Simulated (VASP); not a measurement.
Write the native input for VASP 6.6.1 that does the following.

```
Task                   : single point
Functional             : PBE
Potentials or basis    : VASP PAW PBE potentials, release 64 (Cd, S)
Cutoff                 : 500 eV
k mesh                 : 6 × 6 × 6
Occupations            : fermi-dirac, width 0.02 eV
Spin                   : non-collinear spin, zero start, spin-orbit coupling
Starting moments       : [[0.0, 0.0, 0.0], [0.0, 0.0, 0.0]] μB
Dipole correction      : no
Further INCAR settings : ALGO = Normal; EDIFF = 1e-06; NBANDS = 30
```

The structure of CdS lies in POSCAR:

```
CdS
1.0
    0.0000000000      2.7267765431      2.7267765431
    2.7267765431      0.0000000000      2.7267765431
    2.7267765431      2.7267765431      0.0000000000
Cd S
1 1
Direct
    0.0000000000      0.0000000000      0.0000000000
    0.5000000000      0.5000000000      0.5000000000
```

These files were run (other wordings do the same):

INCAR

```
PREC = Accurate ; ENCUT = 500
EDIFF = 1E-6 ; ISMEAR = -1
SIGMA = 0.02 ; LREAL = False
LASPH = True ; NELM = 200
ALGO = Normal ; ISIF = 2
LWAVE = False ; LCHARG = True
MAGMOM = 0 0 0 0 0 0 ; LORBIT = 11
LSORBIT = True ; GGA_COMPAT = False
LORBMOM = True ; GGA = PE
LVHAR = True ; NBANDS = 30
```

KPOINTS

```
Automatic mesh
0
Gamma
  6 6 6
```

Potentials or basis: VASP PAW PBE potentials, release 64 (Cd, S).

The run is started by

```console
$ cat potpaw_PBE.64/Cd/POTCAR potpaw_PBE.64/S/POTCAR > POTCAR
$ mpirun -np 1 vasp_ncl > vasp.out
```

Results of the run:

```json
{
 "Pressure": "2.1 GPa",
 "Net moment": "0.00 μB per cell",
 "Valence electrons inside the program's atomic spheres": "Cd 10.21; S 3.72"
}
```

Caveat: the structure was generated, so it needn't be the stable form of CdS.

Run time: 35 s on 1 thread of AMD EPYC 7R13 Processor (Zen 3), on a shared host, peak memory 0.22 GiB.
